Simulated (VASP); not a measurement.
Input of a VASP 6.6.1 run:

File INCAR:

```
ALGO = Normal
EDIFF = 1E-7
ENCUT = 520
GGA = PE
ISIF = 2
ISMEAR = 0
LASPH = True
LCHARG = True
LELF = True
LREAL = False
LVHAR = True
LWAVE = False
NBANDS = 21
NELM = 100
PREC = Accurate
SIGMA = 0.1
```

The input KPOINTS:

```
k-points
0
Gamma
  6 6 6
```

POSCAR

```
Zr2Si
1.0
    0.0000000000      3.2624507236      3.2624507236
    3.2624507236      0.0000000000      3.2624507236
    3.2624507236      3.2624507236      0.0000000000
Zr Si
2 1
Direct
    0.0000000000      0.0000000000      0.0000000000
    0.7500000000      0.7500000000      0.7500000000
    0.2500000000      0.2500000000      0.2500000000
```

Potentials or basis: VASP PAW PBE potentials, release 64 (Zr_sv, Si).

Launch:

```console
$ cat potpaw_PBE.64/Zr_sv/POTCAR potpaw_PBE.64/Si/POTCAR > POTCAR
$ mpirun -np 1 vasp_std > vasp.out
```

(1) Estimate the pressure.

(2) What does it give for the band gap on the k mesh?

Answers

(1) 0.0 GPa.

(2) zero (bands 14 and 15 overlap by 0.35 eV).

Run time: the PBE single point behind this (3 atoms in its input) took 56 s of wall time on one MPI rank of Intel Xeon 8259CL. The host was shared with other jobs.
